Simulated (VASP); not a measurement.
# Al2O3 (P1) in VASP: a series of runs

Al2O3 is run at these levels: PBE; tasks: single point.

Everything below comes from runs of VASP 6.6.1. Logs are shortened: lines on timing, memory, paths and dates and some standing lists are left out, and cuts for length are marked.

### Step 1. The cell of the first run

The typed cell holds 20 atoms: a = 9.324 Å, b = 9.324 Å, c = 9.324 Å, α = 30.36°, β = 30.36°, γ = 30.36°.

### Step 2. Single point, PBE

Input file INCAR:

```
PREC     = Accurate       # precision mode
ENCUT    = 520            # plane-wave cutoff, eV
EDIFF    = 1E-7           # SCF threshold, eV
ISMEAR   = -1             # smearing method
SIGMA    = 0.3            # smearing width, eV
LREAL    = Auto         
LASPH    = T              # aspherical terms in the spheres
NELM     = 100            # most SCF steps
ALGO     = Normal         # electronic algorithm
ISIF     = 2              # what is computed and relaxed
LWAVE    = F              # write WAVECAR
LCHARG   = F              # write CHGCAR
GGA      = PE             # functional
NBANDS   = 64             # bands
```

Input file KPOINTS:

```
regular mesh
0
Gamma
  3 3 3
```

Input file POSCAR:

```
Al2O3
1.0
   -2.4419060000     -1.4098350000      8.8875410000
    2.4419060000     -1.4098350000      8.8875410000
    0.0000000000      2.8196700000      8.8875410000
Al O
8 12
Direct
   -0.0157853655      0.0841365807      0.1181570664
    0.2542207977      0.1868963389      0.0906497492
    0.2555660931      0.4044661736      0.2985230863
    0.4216189092      0.4190389573      0.4047597355
    0.5436161412      0.6355525221      0.4937575150
    0.5959235022      0.7146012892      0.6930327731
    0.8391872487      0.8146162783      0.8197378046
    0.9096307639      1.0127878879      0.9115935907
    0.8646787726      0.4298135485      0.5719181967
    0.1564341745      0.9543764377      0.5263238888
    0.2751588259      0.7179686638      0.8895529953
    0.6043765293      1.0227792032      0.2957158469
    0.8757139157      0.6303318248      0.1428805486
    0.5949451142      0.1811290214      0.8851165132
    0.4553720587      0.7744261091      0.1808057326
    0.6263973205      0.4426474136      0.0375493170
    0.7705673371      0.1462189797      0.4442425663
    0.0957818961      0.4024276064      0.8689290569
    0.2558174236      0.1504898639      0.6826778434
    0.0293882568      0.6985786351      0.3741264768
```

Potentials or basis: VASP PAW PBE potentials, release 64 (Al, O).

Launch:

```console
> cat potpaw_PBE.64/Al/POTCAR potpaw_PBE.64/O/POTCAR > POTCAR
> mpirun -np 1 vasp_std > vasp.out
```

OUTCAR:

```text
PREC = Accurate
   ENCUT = 520
   EDIFF = 1E-7
   ISMEAR = -1
   LREAL = Auto
   LASPH = T
   NELM = 100
   ISIF = 2
   GGA = PE

 ion  position               nearest neighbor table
   1  0.984  0.084  0.118-  20 1.76  16 1.90  19 1.98  17 2.04  18 2.13   4 2.52   4 2.97   6 3.14
                             2 3.15   4 3.15   8 3.16   3 3.27   6 3.28   6 3.35
   2  0.254  0.187  0.091-  14 1.77  18 1.86  15 1.93  10 1.96  13 2.26  17 2.55   7 2.62   7 2.81
                             5 2.84   5 3.02   1 3.15   7 3.21
   3  0.256  0.404  0.299-  20 1.80  12 1.81   9 1.83  11 1.90  19 1.95  16 2.03   4 2.58   6 2.66
                             6 2.89   8 2.96   8 2.98   6 3.01   8 3.14   1 3.27
   4  0.422  0.419  0.405-  17 1.83  16 1.89  19 1.99  15 2.04  20 2.08  18 2.22   1 2.52   3 2.58
                             1 2.97   1 3.15
   5  0.544  0.636  0.494-  13 1.68  10 1.76  14 2.08   9 2.15  11 2.47  15 2.58  12 2.64   2 2.84
                             6 2.96   2 3.02   8 3.05   7 3.13   8 3.20   8 3.24   7 3.25
   6  0.596  0.715  0.693-  11 1.67  16 1.76   9 1.85  12 1.87  20 2.05  19 2.05   3 2.66   3 2.89
                             5 2.96   3 3.01   8 3.07   8 3.13   1 3.14   1 3.28   1 3.35
   7  0.839  0.815  0.820-  15 1.90  18 1.92  13 1.99  17 2.00  10 2.11  14 2.24   2 2.62   2 2.81
                             5 3.13   2 3.21   8 3.22   5 3.25
   8  0.910  0.013  0.912-  11 1.68  12 1.86   9 1.88  14 1.94  13 2.23  10 2.33   3 2.96   3 2.98
                             5 3.05   6 3.07   6 3.13   3 3.14   1 3.16   5 3.20   7 3.22   5 3.24
   9  0.865  0.430  0.572-   3 1.83   6 1.85   8 1.88   5 2.15
  10  0.156  0.954  0.526-   5 1.76   2 1.96   7 2.11   8 2.33
  11  0.275  0.718  0.890-   6 1.67   8 1.68   3 1.90   5 2.47
  12  0.604  0.023  0.296-   3 1.81   8 1.86   6 1.87   5 2.64
  13  0.876  0.630  0.143-   5 1.68   7 1.99   8 2.23   2 2.26
  14  0.595  0.181  0.885-   2 1.77   8 1.94   5 2.08   7 2.24
  15  0.455  0.774  0.181-   7 1.90   2 1.93   4 2.04   5 2.58
  16  0.626  0.443  0.038-   6 1.76   4 1.89   1 1.90   3 2.03
  17  0.771  0.146  0.444-   4 1.83   7 2.00   1 2.04   2 2.55
  18  0.096  0.402  0.869-   2 1.86   7 1.92   1 2.13   4 2.22
  19  0.256  0.150  0.683-   3 1.95   1 1.98   4 1.99   6 2.05
  20  0.029  0.699  0.374-   1 1.76   3 1.80   6 2.05   4 2.08

  LATTYP: Found a trigonal (rhomboedric) cell.
 ALAT       =     9.3241044968
 COS(alpha) =     0.8628254275

  Lattice vectors:

 A1 = (  -2.4419060000,  -1.4098350000,   8.8875410000)
 A2 = (   2.4419060000,  -1.4098350000,   8.8875410000)
 A3 = (   0.0000000000,   2.8196700000,   8.8875410000)

Analysis of symmetry for initial positions (statically):
=====================================================================
 Subroutine PRICEL returns:
 Original cell was already a primitive cell.

 Routine SETGRP: Setting up the symmetry group for a
 trigonal (rhombohedral) supercell.

 Subroutine GETGRP returns: Found  1 space group operations
 (whereof  1 operations were pure point group operations)
 out of a pool of 12 trial point group operations.

The static configuration has the point symmetry C_1 .

Analysis of symmetry for dynamics (positions and initial velocities):
=====================================================================
 Subroutine PRICEL returns:
 Original cell was already a primitive cell.

 Routine SETGRP: Setting up the symmetry group for a
 trigonal (rhombohedral) supercell.

 Subroutine GETGRP returns: Found  1 space group operations
 (whereof  1 operations were pure point group operations)
 out of a pool of 12 trial point group operations.

The dynamic configuration has the point symmetry C_1 .

 Subroutine INISYM returns: Found  1 space group operations
 (whereof  1 operations are pure point group operations),
 and found     1 'primitive' translations

----------------------------------------------------------------------------------------

                                     Primitive cell

  volume of cell :     183.5820

  direct lattice vectors                    reciprocal lattice vectors
    -2.441906000 -1.409835000  8.887541000    -0.204758087 -0.118217144  0.037505687
     2.441906000 -1.409835000  8.887541000     0.204758087 -0.118217144  0.037505687
     0.000000000  2.819670000  8.887541000     0.000000000  0.236434287  0.037505687

  length of vectors
     9.324104497  9.324104497  9.324104458     0.239390567  0.239390567  0.239390578

  position of ions in fractional coordinates (direct lattice)
     0.984214634  0.084136581  0.118157066
     0.254220798  0.186896339  0.090649749
     0.255566093  0.404466174  0.298523086
     0.421618909  0.419038957  0.404759736
     0.543616141  0.635552522  0.493757515
     0.595923502  0.714601289  0.693032773
[... 12 lines left out ...]
     0.255817424  0.150489864  0.682677843
     0.029388257  0.698578635  0.374126477

  ion indices of the primitive-cell ions
   primitive index   ion index
                 1           1
                 2           2
                 3           3
                 4           4
                 5           5
                 6           6
[... 12 lines left out ...]
                19          19
                20          20

----------------------------------------------------------------------------------------

 KPOINTS: regular mesh

Automatic generation of k-mesh.
 Grid dimensions read from file:
 generate k-points for:    3    3    3

 Generating k-lattice:

  Cartesian coordinates                     Fractional coordinates (reciprocal lattice)
    -0.068252696 -0.039405715  0.012501896     0.333333333  0.000000000  0.000000000
     0.068252696 -0.039405715  0.012501896     0.000000000  0.333333333  0.000000000
     0.000000000  0.078811429  0.012501896     0.000000000  0.000000000  0.333333333

  Length of vectors
     0.079796856  0.079796856  0.079796859

  Shift w.r.t. Gamma in fractional coordinates (k-lattice)
     0.000000000  0.000000000  0.000000000

 Subroutine IBZKPT returns following result:
 ===========================================

 Found     14 irreducible k-points:

 Following reciprocal coordinates:
            Coordinates               Weight
  0.000000  0.000000  0.000000      1.000000
  0.333333 -0.000000  0.000000      2.000000
 -0.000000  0.333333  0.000000      2.000000
  0.000000  0.000000  0.333333      2.000000
  0.333333  0.333333  0.000000      2.000000
 -0.333333  0.000000 -0.333333      2.000000
 -0.000000  0.333333  0.333333      2.000000
 -0.333333  0.333333  0.000000      2.000000
  0.333333 -0.000000 -0.333333      2.000000
  0.000000 -0.333333  0.333333      2.000000
  0.333333  0.333333  0.333333      2.000000
 -0.333333  0.333333  0.333333      2.000000
  0.333333 -0.333333  0.333333      2.000000
  0.333333  0.333333 -0.333333      2.000000
   k-points           NKPTS =     14   k-points in BZ     NKDIM =     14   number of bands    NBANDS=     64
   number of dos      NEDOS =    301   number of ions     NIONS =     20
   total plane-waves  NPLWV = 343000
   dimension x,y,z NGX =    70 NGY =   70 NGZ =   70
   dimension x,y,z NGXF=   140 NGYF=  140 NGZF=  140
   ions per type =               8  12
   NGX,Y,Z   is equivalent  to a cutoff of  12.48, 12.48, 12.48 a.u.
   NGXF,Y,Z  is equivalent  to a cutoff of  24.96, 24.96, 24.96 a.u.
 SYSTEM =  unknown system
   PREC   = accura    normal or accurate (medium, high low for compatibility)
   ISTART =      0    job   : 0-new  1-cont  2-samecut
   ICHARG =      2    charge: 1-file 2-atom 10-const
   ISPIN  =      1    spin polarized calculation?
   LNONCOLLINEAR =      F non collinear calculations
   LSORBIT =      F    spin-orbit coupling
   LASPH  =      T    aspherical Exc in radial PAW
   ENCUT  =  520.0 eV  38.22 Ry    6.18 a.u.  17.34 17.34 17.34*2*pi/ulx,y,z
   NELM   =    100;   NELMIN=  2; NELMDL= -5     # of ELM steps
   EDIFF  = 0.1E-06   stopping-criterion for ELM
   LREAL  =      T    real-space projection
   EDIFFG = 0.1E-05   stopping-criterion for IOM
   NSW    =      0    number of steps for IOM
   IBRION =     -1    ionic relax: 0-MD 1-quasi-New 2-CG
   NFREE  =      0    steps in history (QN), initial steepest desc. (CG)
   ISIF   =      2    stress and relaxation
   ISYM   =      2    0-nonsym 1-usesym 2-fastsym
   POTIM  = 0.5000    time-step for ionic-motion
   TEBEG  =    0.0;   TEEND  =   0.0 temperature during run
   PSTRESS=    0.0 pullay stress
   NELECT =      96.0000    total number of electrons
   NUPDOWN=      -1.0000    fix difference up-down
   EMIN   =  10.00;   EMAX   =-10.00  energy-range for DOS
   EFERMI =   0.00;   METHOD = LEGACY
   ISMEAR =    -1;   SIGMA  =   0.30  broadening in eV -4-tet -1-fermi 0-gaus
   EFERMI_NEDOS =   21; number of points for ismear=-14 and -15
   IALGO  =     38    algorithm
   IMIX   =      4    mixing-type and parameters
     AMIX     =   0.40;   BMIX     =  1.00
     AMIX_MAG =   1.60;   BMIX_MAG =  1.00
  volume/ion in A,a.u.               =       9.18        61.94
  Fermi-wavevector in a.u.,A,eV,Ry     =   1.318930  2.492417 23.668387  1.739577
  Thomas-Fermi vector in A             =   2.448865
   LORBIT       =      0    0 simple, 1 ext, 2 COOP (PROOUT), +10 PAW based schemes
   GGA     = PE    functional components
   LHFCALC =     F    Hartree Fock is set to
   AEXX    =    0.0000 exact exchange contribution
   IVDW    =     0    specifies the selected vdW correction
   LEPSILON=     F    determine dielectric tensor
   LRPA    =     F    only Hartree local field effects (RPA)
 non-spin polarized calculation
  energy-cutoff  :      520.00
  volume of cell :      183.58
 maximum number of plane-waves:      4965
 NGX is ok and might be reduce to    70
   NGX = 35   NGY = 35   NGZ = 35

 number of electron      95.9999992 magnetization

 Free energy of the ion-electron system (eV)
  ---------------------------------------------------
  ext. energy  EPLUGINS =         0.00000000
  ---------------------------------------------------
  free energy    TOTEN  =      -140.77209336 eV

  energy without entropy =     -140.76427656  energy(sigma->0) =     -140.76818496

 E-fermi :   8.3182     XC(G=0): -11.3063

 val. band max:        6.0881560518   @ k =   0.3333   0.3333   0.3333
 cond. band min:       9.5763626329   @ k =   0.0000   0.0000   0.0000
 fundamental gap:      3.4882065810
 Fermi energy:         8.3181868322

 k-point     1 :       0.0000    0.0000    0.0000
  band No.  band energies     occupation
      1     -13.9175      2.00000
      2     -12.5637      2.00000
      3     -12.2797      2.00000
      4     -11.8752      2.00000
      5     -11.6052      2.00000
      6     -11.1539      2.00000
[... 52 lines left out ...]
     59      15.4783      0.00000
     60      15.5953      0.00000

 k-point     2 :       0.3333   -0.0000    0.0000
  band No.  band energies     occupation
      1     -13.4895      2.00000
      2     -12.4484      2.00000
      3     -12.2949      2.00000
      4     -11.9674      2.00000
      5     -11.6655      2.00000
      6     -11.3465      2.00000
[... 745 lines left out ...]
     59      15.1773      0.00000
     60      15.5329      0.00000

 k-point    14 :       0.3333    0.3333   -0.3333
  band No.  band energies     occupation
      1     -13.4811      2.00000
      2     -12.5819      2.00000
      3     -12.2476      2.00000
      4     -11.9598      2.00000
      5     -11.4826      2.00000
      6     -11.2462      2.00000
[... 52 lines left out ...]
     59      15.4724      0.00000
     60      15.8115      0.00000
 [bands above 60 left out]

------------------------ aborting loop because EDIFF is reached ----------------------------------------

  FORCE on cell =-STRESS in cart. coord.  units (eV):
  Direction    XX          YY          ZZ          XY          YZ          ZX
  --------------------------------------------------------------------------------------
  -------------------------------------------------------------------------------------
  Total       15.4495617      3.2539080     -1.6653631      5.7682881     -5.5508469      1.2051134
  in kB      134.8331397     28.3978696    -14.5341429     50.3416479    -48.4439710     10.5174004
  external PRESSURE =      49.5656221 kB  Pullay stress =       0.0000000 kB

 VOLUME and BASIS-vectors are now :
 -----------------------------------------------------------------------------
  energy-cutoff  :      520.00
  volume of cell :      183.58
      direct lattice vectors                 reciprocal lattice vectors
    -2.441906000 -1.409835000  8.887541000    -0.204758087 -0.118217144  0.037505687
     2.441906000 -1.409835000  8.887541000     0.204758087 -0.118217144  0.037505687
     0.000000000  2.819670000  8.887541000     0.000000000  0.236434287  0.037505687

 POSITION                                       TOTAL-FORCE (eV/Angst)
 -----------------------------------------------------------------------------------
     -2.19791     -1.17304     10.54514         0.355370     -2.699267      1.451158
     -0.16440     -0.36630      4.72610         1.352903      3.133582      0.080143
      0.36360     -0.08880      8.51920        -0.371579      0.639030     -1.015729
     -0.00630     -0.04390     11.06870         2.332345      1.639702      2.536634
      0.22450     -0.27020     14.86820        -1.505656      2.389446      1.886418
      0.28980      0.10650     17.80670        -0.329842     -4.493053      1.603940
[... 12 lines left out ...]
     -0.25720      1.35210      9.67840        -2.135354      1.271847      3.012781
      1.63410      0.02860      9.79490         1.101368     -0.938925      3.182154
 -----------------------------------------------------------------------------------
    total drift:                               -0.000282      0.006057      0.008127

  FREE ENERGIE OF THE ION-ELECTRON SYSTEM (eV)
  ---------------------------------------------------
  free  energy   TOTEN  =      -140.7720933594 eV

  energy  without entropy=     -140.7642765600  energy(sigma->0) =     -140.76818496
```

Wall time 20 min (1 thread of Intel Xeon Platinum 8259CL at 2.50GHz (Skylake/Cascade Lake), shared host); peak memory 0.7 GiB.

What came out:

```
Free energy            : -140.7721 eV
Pressure               : 5.0 GPa
Largest force          : 4.782 eV/Å
Band gap on the k mesh : 3.49 eV (least direct gap 3.50 eV)
```

Forces in eV/Å, atoms in the order of the input:
```
Al   0.355 -2.699  1.451
Al   1.353  3.134  0.080
Al  -0.372  0.639 -1.016
Al   2.332  1.640  2.537
Al  -1.506  2.389  1.886
Al  -0.330 -4.493  1.604
Al  -0.176 -0.299  0.649
Al   2.959  0.402 -3.440
O   -1.322  1.211 -0.250
O   -0.736 -0.283 -1.538
O   -1.203  3.032 -1.446
O   -0.221 -1.276 -2.948
O   -2.488 -1.892 -2.076
O    3.168 -1.546 -2.409
O    0.836 -0.932 -1.309
O   -0.379  1.313  2.850
O   -1.219  1.358 -1.457
O   -0.018 -2.028  0.638
O   -2.135  1.272  3.013
O    1.101 -0.939  3.182
```

Stress tensor (GPa, compression positive):
```
13.48  5.03  1.05
 5.03  2.84 -4.84
 1.05 -4.84 -1.45
```

Levels at points of the mesh, in eV from the valence-band top:
```tsv
k point	band 46	band 47	band 48	band 49	band 50	band 51
(0.00, 0.00, 0.00)	-0.30	-0.13	-0.02	3.49	5.85	6.46
```

Caveat: the k points lie up to 0.50 Å⁻¹ apart; so wide a smearing shifts energies and pressures; forces of over 1 eV/Å act on the atoms, so gaps and moduli don't describe the material at rest.

### Step 3. Single point, PBE

Input file INCAR:

```
SYSTEM = Al2O3
PREC = Accurate
ENCUT = 520
EDIFF = 1E-6
ISMEAR = -1
SIGMA = 0.3
LREAL = Auto
LASPH = .True.
NELM = 60
ALGO = Normal
ISIF = 2
LWAVE = .False.
LCHARG = .True.
GGA = PE
LELF = .True.
LVHAR = .True.
NBANDS = 64
```

Input file KPOINTS:

```
regular mesh
0
Gamma
  3 3 3
  0 0 0
```

Input file POSCAR:

```
Al2O3
1.0
   -2.4419060000     -1.4098350000      8.8875410000
    2.4419060000     -1.4098350000      8.8875410000
    0.0000000000      2.8196700000      8.8875410000
Al O
8 12
Direct
   -0.0410698845      0.1164709872      0.0850819825
    0.0718052733      0.1861012372      0.2110195963
    0.2662611886      0.3119222419      0.3879330690
    0.2708413889      0.5880526165      0.4350859605
    0.5192624325      0.5493618712      0.6340401342
    0.5833073747      0.7323303101      0.7087467878
    0.7586902012      0.8368668386      0.8778942781
    0.8769368079      0.9194036350      0.9458353738
    0.8904117771      0.3196281351      0.6831496663
    0.1612590012      0.8815569980      0.5778685074
    0.2383161043      0.6233841618      0.9792476406
    0.6482323803      0.9255976843      0.3185268876
    0.8383573839      0.5492799174      0.2368502820
    0.5167163921      0.1868920663      0.9013011561
    0.3676866476      0.9019004953      0.1058664275
    0.5948432433      0.5045858788      0.0619269831
    0.7327588992      0.0953060243      0.5132284669
    0.0683743423      0.4737134504      0.8765048191
    0.2515213842      0.1725666661      0.7066409106
   -0.0150849906      0.7303572992      0.4180332930
```

Potentials or basis: VASP PAW PBE potentials, release 64 (Al, O).

Launch:

```console
> cat potpaw_PBE.64/Al/POTCAR potpaw_PBE.64/O/POTCAR > POTCAR
> mpirun -np 1 vasp_std > vasp.out
```

It took 20 min on 1 thread of Intel Xeon Platinum 8259CL at 2.50GHz (Skylake/Cascade Lake), shared host; peak memory 0.68 GiB.

The run converged. Its results:

* Free energy: -139.8194 eV
* Pressure: 5.2 GPa
* Largest force: 8.985 eV/Å
* Band gap on the k mesh: 3.64 eV

Forces on the atoms (eV/Å):
```
Al   2.263  1.823  1.013
Al   0.157  4.962  6.163
Al   1.436 -1.959 -1.123
Al  -3.483  2.268 -0.233
Al   0.383 -0.932  0.411
Al  -1.955  0.068  0.001
Al   1.955 -0.992 -0.724
Al   0.143  0.303  2.726
O    1.039  1.177 -2.030
O    1.440  0.484 -0.262
O   -1.992 -1.194  3.122
O    3.389  1.345  0.636
O    1.783  0.783 -0.481
O   -2.179 -0.228  2.058
O   -2.377  2.410 -1.808
O   -1.053  1.005 -2.623
O   -0.094 -2.777  2.359
O    2.131 -6.474 -5.855
O   -3.392 -1.409 -1.564
O    0.408 -0.663 -1.787
```

Stress tensor (GPa, compression positive):
```
 8.36 -5.61  0.43
-5.61  3.08 -3.40
 0.43 -3.40  4.02
```

Levels at points of the mesh, in eV from the valence-band top:
| k point | band 46 | band 47 | band 48 | band 49 | band 50 | band 51 |
| --- | --- | --- | --- | --- | --- | --- |
| (0.00, 0.00, 0.00) | -0.16 | -0.06 | 0.00 | 3.64 | 6.12 | 6.69 |

Caveat: the k points lie up to 0.50 Å⁻¹ apart; so wide a smearing shifts energies and pressures; forces of over 1 eV/Å act on the atoms, so gaps and moduli don't describe the material at rest. A k mesh can miss the band edges.

(Part 1 of 2 ends here.)
